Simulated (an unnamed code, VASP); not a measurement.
**ScSi2: VASP beside the unnamed code**

```xyz
3
Lattice="3.7332 0.0000 0.0000 -1.8666 3.2330 0.0000 0.0000 0.0000 3.8700" Properties=species:S:1:pos:R:3 pbc="T T T"
Sc    0.0000    0.0000    0.0000
Si    0.0000    2.1554    1.9350
Si    1.8666    1.0777    1.9350
```

Change from the starting cell: equal xx and yy strain of +2 %, crystal datasets.

Alike in both runs: task electric field gradients; functional PBEsol; k mesh 13 × 13 × 11; occupations fermi-dirac, width 0.05 eV; no spin polarisation.

|  | VASP | unnamed code |
| --- | --- | --- |
| version | VASP 6.6.1 | unnamed code |
| potentials or method | VASP PAW PBE potentials, release 64 (Sc_sv, Si), cutoff 520 eV | all-electron PAW with datasets made for the crystal, scalar-relativistic |

The unnamed code gave:

- pressure (GPa): 13.4
- traceless stress, the component that is largest in VASP (GPa): -18.24
- size of Vzz on the site where it differs most (V/Å²): 6.5

Task: What did VASP give for the same quantities?

Result: Pressure (GPa): 13.7; traceless stress, the component that is largest in VASP (GPa): -18.35; size of Vzz on the site where it differs most (V/Å²): 12.0.

VASP's potentials were made for PBE, not for PBEsol. The unnamed code ran all-electron here, and VASP with PAW potentials.

Cost of the runs:

- unnamed code: 14 s of wall time on 1 thread of an Arm Neoverse V1, started by `dft run input.yaml --threads 1 --pin off --max-ram 4096MiB --backend cpu --events-out ev --progress --plain --runs-dir out`.

Each run was timed once on a host shared with other jobs, which can slow it. A time includes anything else that the run computed. The unnamed code was a development build. These times show the scale of the cost.
